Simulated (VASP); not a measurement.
Set up this calculation in VASP 6.6.1, as the native input.

```yaml
Task: relaxation of cell and atoms
Functional: r2SCAN
Dispersion: rVV10
Potentials_or_basis: VASP PAW PBE potentials, release 64 (Pd)
Cutoff: 550 eV
k_mesh: 18 × 18 × 18
Occupations: gaussian, width 0.1 eV
Spin: no spin polarisation
Dipole_correction: no
Further_INCAR_settings: ALGO = Normal; EDIFF = 1e-07; IBRION = 2; EDIFFG = -0.002; NSW = 100; ISIF = 3
```

Pd:

```xyz
1
Lattice="0.0000 1.9400 1.9400 1.9400 0.0000 1.9400 1.9400 1.9400 0.0000" Properties=species:S:1:pos:R:3 pbc="T T T"
Pd    0.0000    0.0000    0.0000
```

One way to write it, as run:

POSCAR

```
Pd
1.0
    0.0000000000      1.9400000000      1.9400000000
    1.9400000000      0.0000000000      1.9400000000
    1.9400000000      1.9400000000      0.0000000000
Pd
1
Direct
    0.0000000000      0.0000000000      0.0000000000
```

INCAR.step1

```
SYSTEM = Pd
PREC     = Accurate       ! precision mode
ENCUT    = 550            ! plane-wave cutoff, eV
ISMEAR   = 0              ! smearing method
SIGMA    = 0.1            ! smearing width, eV
LREAL    = .False.        ! projectors in reciprocal space
LASPH    = .True.         ! aspherical terms in the spheres
NELM     = 120            ! most SCF steps
GGA      = PE             ! functional
ALGO     = Normal         ! electronic algorithm
EDIFF    = 1E-5           ! SCF threshold, eV
LWAVE    = .True.         ! write WAVECAR
LCHARG   = .False.        ! write CHGCAR
GGA_COMPAT= .False.      
IBRION   = 2              ! ionic algorithm
ISIF     = 3              ! what is computed and relaxed
EDIFFG   = -0.005         ! ionic threshold
NELMIN   = 4            
NSW      = 100            ! ionic steps
```

INCAR.step2

```
SYSTEM = Pd
PREC     = Accurate       ! precision mode
ENCUT    = 550            ! plane-wave cutoff, eV
EDIFF    = 1E-7           ! SCF threshold, eV
ISMEAR   = 0              ! smearing method
SIGMA    = 0.1            ! smearing width, eV
LREAL    = .False.        ! projectors in reciprocal space
LASPH    = .True.         ! aspherical terms in the spheres
NELM     = 120            ! most SCF steps
ALGO     = Normal         ! electronic algorithm
ISIF     = 3              ! what is computed and relaxed
LWAVE    = .False.        ! write WAVECAR
LCHARG   = .False.        ! write CHGCAR
METAGGA  = R2SCAN         ! meta-GGA
LMIXTAU  = .True.       
LUSE_VDW = .True.       
IVDW_NL  = 2            
BPARAM   = 11.95        
CPARAM   = 0.0093       
IBRION   = 2              ! ionic algorithm
NSW      = 100            ! ionic steps
EDIFFG   = -0.002         ! ionic threshold
ISTART   = 1            
GGA_COMPAT= .False.      
NELMIN   = 4
```

KPOINTS

```
regular mesh
0
Gamma
  18 18 18
  0 0 0
```

Potentials or basis: VASP PAW PBE potentials, release 64 (Pd).

The run is started by

```bash
$ cat potpaw_PBE.64/Pd/POTCAR > POTCAR
$ cp INCAR.step1 INCAR
$ mpirun -np 1 vasp_std > vasp.out
$ cp INCAR.step2 INCAR
$ mpirun -np 1 vasp_std > vasp.out
```

It gave:

```yaml
Relaxed_volume: 14.79 Å³/atom
Relaxed_cell: a = 2.755 Å, b = 2.755 Å, c = 2.755 Å, α = 60.00°, β = 60.00°, γ = 60.00°
Space_group_after_relaxing_to_0.1_Å: Fm-3m (No. 225)
Energy_gained_by_relaxing: 1.5 meV/atom
Ionic_steps: 3
Pressure_after_relaxing: 0.0 GPa
Band_gap_on_the_k_mesh: zero (bands 5 and 6 overlap by 1.67 eV)
```

Caveat: the PAW data sets were made with another functional, which shifts forces and pressure a little.

Wall time 6.3 min on 1 thread of Intel Xeon 8481C (shared host), peak memory 0.25 GiB.
